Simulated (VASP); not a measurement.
# BiS (Fm-3m) in VASP: single point with PBE

Aim: the single point of BiS with PBE.

Program: VASP 6.6.1. These are calculated values, not measurements. Logs are shortened: lines on timing, memory, paths and dates and some standing lists are left out, and cuts for length are marked.

## Step 1: The cell of the first run

It takes space group Fm-3m (No. 225, cubic). Conventional cell: a = 5.953 Å, b = 5.953 Å, c = 5.953 Å, α = 90.00°, β = 90.00°, γ = 90.00°. Within 3.9 Å of Bi (site symmetry m-3m) lie 6 S at 2.98 Å. S (site symmetry m-3m) has 6 Bi at 2.98 Å within 3.9 Å.

## Step 2: Single point, PBE

INCAR

```
PREC = Accurate
ENCUT = 500
EDIFF = 1E-6
ISMEAR = -4
SIGMA = 0.1
LREAL = False
LASPH = True
NELM = 120
ALGO = Normal
ISIF = 2
LWAVE = False
LCHARG = False
GGA = PE
NBANDS = 18
GGA_COMPAT = False
```

KPOINTS

```
regular mesh
0
Gamma
  16 16 16
```

POSCAR

```
BiS
1.0
    0.0000000000      2.9767235896      2.9767235896
    2.9767235896      0.0000000000      2.9767235896
    2.9767235896      2.9767235896      0.0000000000
Bi S
1 1
Direct
    0.0000000000      0.0000000000      0.0000000000
    0.5000000000      0.5000000000      0.5000000000
```

Potentials or basis: VASP PAW PBE potentials, release 64 (Bi_d, S).

Command:

```console
$ cat potpaw_PBE.64/Bi_d/POTCAR potpaw_PBE.64/S/POTCAR > POTCAR
$ mpirun -np 1 vasp_std > vasp.out
```

OUTCAR:

```text
PREC = Accurate
   ENCUT = 500
   EDIFF = 1E-6
   ISMEAR = -4
   LREAL = False
   LASPH = True
   NELM = 120
   ISIF = 2
   GGA = PE

 ion  position               nearest neighbor table
   1  0.000  0.000  0.000-   2 2.98   2 2.98   2 2.98   2 2.98   2 2.98   2 2.98
   2  0.500  0.500  0.500-   1 2.98   1 2.98   1 2.98   1 2.98   1 2.98   1 2.98

  LATTYP: Found a face centered cubic cell.
 ALAT       =     5.9534471792

  Lattice vectors:

 A1 = (   0.0000000000,   2.9767235896,   2.9767235896)
 A2 = (   2.9767235896,   0.0000000000,   2.9767235896)
 A3 = (   2.9767235896,   2.9767235896,   0.0000000000)

Analysis of symmetry for initial positions (statically):
=====================================================================
 Subroutine PRICEL returns:
 Original cell was already a primitive cell.

 Routine SETGRP: Setting up the symmetry group for a
 face centered cubic supercell.

 Subroutine GETGRP returns: Found 48 space group operations
 (whereof 48 operations were pure point group operations)
 out of a pool of 48 trial point group operations.

The static configuration has the point symmetry O_h .

Analysis of symmetry for dynamics (positions and initial velocities):
=====================================================================
 Subroutine PRICEL returns:
 Original cell was already a primitive cell.

 Routine SETGRP: Setting up the symmetry group for a
 face centered cubic supercell.

 Subroutine GETGRP returns: Found 48 space group operations
 (whereof 48 operations were pure point group operations)
 out of a pool of 48 trial point group operations.

The dynamic configuration has the point symmetry O_h .

 Subroutine INISYM returns: Found 48 space group operations
 (whereof 48 operations are pure point group operations),
 and found     1 'primitive' translations

----------------------------------------------------------------------------------------

                                     Primitive cell

  volume of cell :      52.7528

  direct lattice vectors                    reciprocal lattice vectors
     0.000000000  2.976723590  2.976723590    -0.167969912  0.167969912  0.167969912
     2.976723590  0.000000000  2.976723590     0.167969912 -0.167969912  0.167969912
     2.976723590  2.976723590  0.000000000     0.167969912  0.167969912 -0.167969912

  length of vectors
     4.209722872  4.209722872  4.209722872     0.290932422  0.290932422  0.290932422

  position of ions in fractional coordinates (direct lattice)
     0.000000000  0.000000000  0.000000000
     0.500000000  0.500000000  0.500000000

  ion indices of the primitive-cell ions
   primitive index   ion index
                 1           1
                 2           2

----------------------------------------------------------------------------------------

 KPOINTS: regular mesh

Automatic generation of k-mesh.
 Grid dimensions read from file:
 generate k-points for:   16   16   16

 Generating k-lattice:

  Cartesian coordinates                     Fractional coordinates (reciprocal lattice)
    -0.010498120  0.010498120  0.010498120     0.062500000  0.000000000  0.000000000
     0.010498120 -0.010498120  0.010498120     0.000000000  0.062500000  0.000000000
     0.010498120  0.010498120 -0.010498120     0.000000000  0.000000000  0.062500000

  Length of vectors
     0.018183276  0.018183276  0.018183276

  Shift w.r.t. Gamma in fractional coordinates (k-lattice)
     0.000000000  0.000000000  0.000000000

 TETIRR: Found    570 inequivalent tetrahedra from    24576

 Subroutine IBZKPT returns following result:
 ===========================================

 Found    145 irreducible k-points:

 Following reciprocal coordinates:
            Coordinates               Weight
  0.000000  0.000000  0.000000      1.000000
  0.062500  0.000000  0.000000      8.000000
  0.125000  0.000000  0.000000      8.000000
  0.187500  0.000000  0.000000      8.000000
  0.250000  0.000000  0.000000      8.000000
  0.312500  0.000000  0.000000      8.000000
[... 16 lines left out ...]
 -0.125000  0.062500  0.000000     24.000000
 -0.062500  0.062500  0.000000     12.000000
 [... further k-points ...]
   k-points           NKPTS =    145   k-points in BZ     NKDIM =    145   number of bands    NBANDS=     18
   number of dos      NEDOS =    301   number of ions     NIONS =      2
   total plane-waves  NPLWV =  32768
   dimension x,y,z NGX =    32 NGY =   32 NGZ =   32
   dimension x,y,z NGXF=    64 NGYF=   64 NGZF=   64
   ions per type =               1   1
   NGX,Y,Z   is equivalent  to a cutoff of  12.64, 12.64, 12.64 a.u.
   NGXF,Y,Z  is equivalent  to a cutoff of  25.27, 25.27, 25.27 a.u.
 SYSTEM =  unknown system
   PREC   = accura    normal or accurate (medium, high low for compatibility)
   ISTART =      0    job   : 0-new  1-cont  2-samecut
   ICHARG =      2    charge: 1-file 2-atom 10-const
   ISPIN  =      1    spin polarized calculation?
   LNONCOLLINEAR =      F non collinear calculations
   LSORBIT =      F    spin-orbit coupling
   LASPH  =      T    aspherical Exc in radial PAW
   ENCUT  =  500.0 eV  36.75 Ry    6.06 a.u.   7.68  7.68  7.68*2*pi/ulx,y,z
   NELM   =    120;   NELMIN=  2; NELMDL= -5     # of ELM steps
   EDIFF  = 0.1E-05   stopping-criterion for ELM
   LREAL  =      F    real-space projection
   EDIFFG = 0.1E-04   stopping-criterion for IOM
   NSW    =      0    number of steps for IOM
   IBRION =     -1    ionic relax: 0-MD 1-quasi-New 2-CG
   NFREE  =      0    steps in history (QN), initial steepest desc. (CG)
   ISIF   =      2    stress and relaxation
   ISYM   =      2    0-nonsym 1-usesym 2-fastsym
   POTIM  = 0.5000    time-step for ionic-motion
   TEBEG  =    0.0;   TEEND  =   0.0 temperature during run
   PSTRESS=    0.0 pullay stress
   NELECT =      21.0000    total number of electrons
   NUPDOWN=      -1.0000    fix difference up-down
   EMIN   =  10.00;   EMAX   =-10.00  energy-range for DOS
   EFERMI =   0.00;   METHOD = LEGACY
   ISMEAR =    -4;   SIGMA  =   0.10  broadening in eV -4-tet -1-fermi 0-gaus
   EFERMI_NEDOS =   21; number of points for ismear=-14 and -15
   IALGO  =     38    algorithm
   IMIX   =      4    mixing-type and parameters
     AMIX     =   0.40;   BMIX     =  1.00
     AMIX_MAG =   1.60;   BMIX_MAG =  1.00
  volume/ion in A,a.u.               =      26.38       178.00
  Fermi-wavevector in a.u.,A,eV,Ry     =   1.204295  2.275787 19.732878  1.450326
  Thomas-Fermi vector in A             =   2.340024
   LORBIT       =      0    0 simple, 1 ext, 2 COOP (PROOUT), +10 PAW based schemes
   GGA     = PE    functional components
   LHFCALC =     F    Hartree Fock is set to
   AEXX    =    0.0000 exact exchange contribution
   IVDW    =     0    specifies the selected vdW correction
   LEPSILON=     F    determine dielectric tensor
   LRPA    =     F    only Hartree local field effects (RPA)
 non-spin polarized calculation
 Fermi weights with tetrahedron method witout Bloechl corrections
  energy-cutoff  :      500.00
  volume of cell :       52.75
 maximum number of plane-waves:      1363
   NGX = 15   NGY = 15   NGZ = 15

 number of electron      21.0000007 magnetization

 Free energy of the ion-electron system (eV)
  ---------------------------------------------------
  ext. energy  EPLUGINS =         0.00000000
  ---------------------------------------------------
  free energy    TOTEN  =        -8.10893023 eV

  energy without entropy =       -8.10893023  energy(sigma->0) =       -8.10893023

 E-fermi :   7.0254     XC(G=0):  -9.8670

 val. band max:        7.0585333515   @ k =   0.3750   0.2500   0.1250
 cond. band min:       6.8203737505   @ k =   0.4375   0.0000   0.0000
 fundamental gap:     -0.2381596011
 Fermi energy:         7.0254066930

 k-point     1 :       0.0000    0.0000    0.0000
  band No.  band energies     occupation
      1     -16.6416      2.00000
      2     -16.6416      2.00000
      3     -16.6416      2.00000
      4     -16.6317      2.00000
      5     -16.6317      2.00000
      6      -8.0875      2.00000
[... 10 lines left out ...]
     17      14.1148      0.00000
     18      14.4841      0.00000

 k-point     2 :       0.0625    0.0000    0.0000
  band No.  band energies     occupation
      1     -16.6414      2.00000
      2     -16.6411      2.00000
      3     -16.6411      2.00000
      4     -16.6318      2.00000
      5     -16.6318      2.00000
      6      -8.0500      2.00000
[... 10 lines left out ...]
     17      14.4079      0.00000
     18      14.7209      0.00000

 k-point     3 :       0.1250    0.0000    0.0000
  band No.  band energies     occupation
      1     -16.6410      2.00000
      2     -16.6400      2.00000
      3     -16.6400      2.00000
      4     -16.6318      2.00000
      5     -16.6318      2.00000
      6      -7.9384      2.00000
[... 10 lines left out ...]
     17      15.1325      0.00000
     18      15.3553      0.00000

 k-point     4 :       0.1875    0.0000    0.0000
  band No.  band energies     occupation
      1     -16.6403      2.00000
      2     -16.6394      2.00000
      3     -16.6394      2.00000
      4     -16.6308      2.00000
      5     -16.6308      2.00000
      6      -7.7557      2.00000
[... 375 lines left out ...]
      4     -16.6322      2.00000
      5     -16.6283      2.00000
      6      -7.6487      2.00000
[... 10 lines left out ...]
     17      15.5562      0.00000
     18      17.0027      0.00000

 k-point    23 :      -0.1250    0.0625    0.0000
  band No.  band energies     occupation
      1     -16.6410      2.00000
      2     -16.6393      2.00000
      3     -16.6390      2.00000
      4     -16.6332      2.00000
      5     -16.6303      2.00000
      6      -7.8528      2.00000
[... 10 lines left out ...]
     17      14.8147      0.00000
     18      16.0674      0.00000

 k-point    24 :      -0.0625    0.0625    0.0000
  band No.  band energies     occupation
      1     -16.6414      2.00000
      2     -16.6405      2.00000
      3     -16.6400      2.00000
      4     -16.6326      2.00000
      5     -16.6312      2.00000
      6      -7.9879      2.00000
[... 10 lines left out ...]
     17      14.4459      0.00000
     18      15.2036      0.00000

 [... further k-points ...]

------------------------ aborting loop because EDIFF is reached ----------------------------------------

  FORCE on cell =-STRESS in cart. coord.  units (eV):
  Direction    XX          YY          ZZ          XY          YZ          ZX
  --------------------------------------------------------------------------------------
  -------------------------------------------------------------------------------------
  Total        0.0344578      0.0344578      0.0344578      0.0000000      0.0000000      0.0000000
  in kB        1.0465331      1.0465331      1.0465331      0.0000000      0.0000000      0.0000000
  external PRESSURE =       1.0465331 kB  Pullay stress =       0.0000000 kB

 VOLUME and BASIS-vectors are now :
 -----------------------------------------------------------------------------
  energy-cutoff  :      500.00
  volume of cell :       52.75
      direct lattice vectors                 reciprocal lattice vectors
     0.000000000  2.976723590  2.976723590    -0.167969912  0.167969912  0.167969912
     2.976723590  0.000000000  2.976723590     0.167969912 -0.167969912  0.167969912
     2.976723590  2.976723590  0.000000000     0.167969912  0.167969912 -0.167969912

 POSITION                                       TOTAL-FORCE (eV/Angst)
 -----------------------------------------------------------------------------------
      0.00000      0.00000      0.00000        -0.000000     -0.000000      0.000000
      2.97672      2.97672      2.97672         0.000000      0.000000     -0.000000
 -----------------------------------------------------------------------------------
    total drift:                                0.000000     -0.000000     -0.000000

  FREE ENERGIE OF THE ION-ELECTRON SYSTEM (eV)
  ---------------------------------------------------
  free  energy   TOTEN  =        -8.1089302309 eV

  energy  without entropy=       -8.1089302309  energy(sigma->0) =       -8.10893023
```

Run time: 66 s. Hardware: 1 thread of Intel Xeon (Emerald Rapids), shared host; peak memory 0.26 GiB.

What came out:

```yaml
Free_energy: -8.1089 eV
Pressure: 0.1 GPa
Band_gap_on_the_k_mesh: zero (an odd number of electrons rules out a gap without spin polarisation)
```

Levels at points of the mesh, in eV from the Fermi level:
| k point | band 6 | band 7 | band 8 | band 9 | band 10 | band 11 | band 12 | band 13 | band 14 | band 15 |
| --- | --- | --- | --- | --- | --- | --- | --- | --- | --- | --- |
| (0.00, 0.00, 0.00) | -15.11 | -8.92 | -3.43 | -3.43 | -3.43 | 2.64 | 2.64 | 2.64 | 5.29 | 5.29 |
| (0.50, 0.00, 0.00) | -13.47 | -11.73 | -2.99 | -2.99 | -1.97 | -1.48 | -0.30 | -0.30 | 7.17 | 8.87 |
| (0.50, 0.50, 0.00) | -13.34 | -10.48 | -6.55 | -4.78 | -4.78 | 2.46 | 3.40 | 3.40 | 3.75 | 9.49 |

Caveat: spin-orbit coupling is left out, which moves the levels of the heavy elements; an odd number of electrons without spin polarisation forces a metal; a magnetic or distorted state may lie lower; tetrahedron occupations give inexact forces and stress in metals.
